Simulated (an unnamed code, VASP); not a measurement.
# H3WCl4 in VASP and in the unnamed code

```
H W Cl
1.0
     4.89339    2.82520    2.42377
    -4.89339    2.82520    2.42377
     0.00000   -5.65040    2.42377
H W Cl
3 1 4
Direct
  0.00306 0.75005 0.66466
  0.75005 0.66466 0.00306
  0.66466 0.00306 0.75005
  0.78115 0.78115 0.78115
  0.08331 0.08331 0.08331
  0.72434 0.35834 0.63508
  0.35834 0.63508 0.72434
  0.63508 0.72434 0.35834
```

Change from the starting cell: species swapped into the Ga3Co4Ge type (R3, No. 146).

Alike in both runs: functional PBE; k mesh 6 × 6 × 6; occupations gaussian, width 0.1 eV; no spin polarisation.

The unnamed code relaxed the structure, and its values are those at the end. VASP's run is a single point on that final structure, the one shown.

|  | VASP | unnamed code |
| --- | --- | --- |
| version | VASP 6.6.1 | unnamed code |
| potentials or method | VASP PAW PBE potentials, release 64 (H, W_sv, Cl) | scalar-relativistic, plane waves, PAW |
| plane-wave cutoff (eV) | 520 | 420 |
| valence electrons in the cell | 45 | 45 |

The unnamed code gave:

| Property | Result |
| --- | --- |
| gap on the k mesh at the Fermi level (eV) | none |
| pressure (GPa) | 0.0 |
| rms of the force components (eV/Å) | 0.002 |

Q: Estimate VASP's values.

A: gap on the k mesh at the Fermi level (eV): none; pressure (GPa): 0.0; rms of the force components (eV/Å): 0.004.

A gap of «none» marks a metal or a gap that the smearing closes.

Spin-orbit coupling is off throughout.

Time and hardware:

- unnamed code: 75 s of wall time on 1 thread of an Intel Xeon Platinum 8375C (Ice Lake), started by `dft run input.yaml --threads 1 --pin off --max-ram 2560MiB --backend cpu --events-out ev --progress --plain --runs-dir out`.

Each time is that of a single run on a shared host, so it is rough. The unnamed code's time covers its whole relaxation, of 4 steps. The unnamed code was a development build. These times show the scale of the cost.
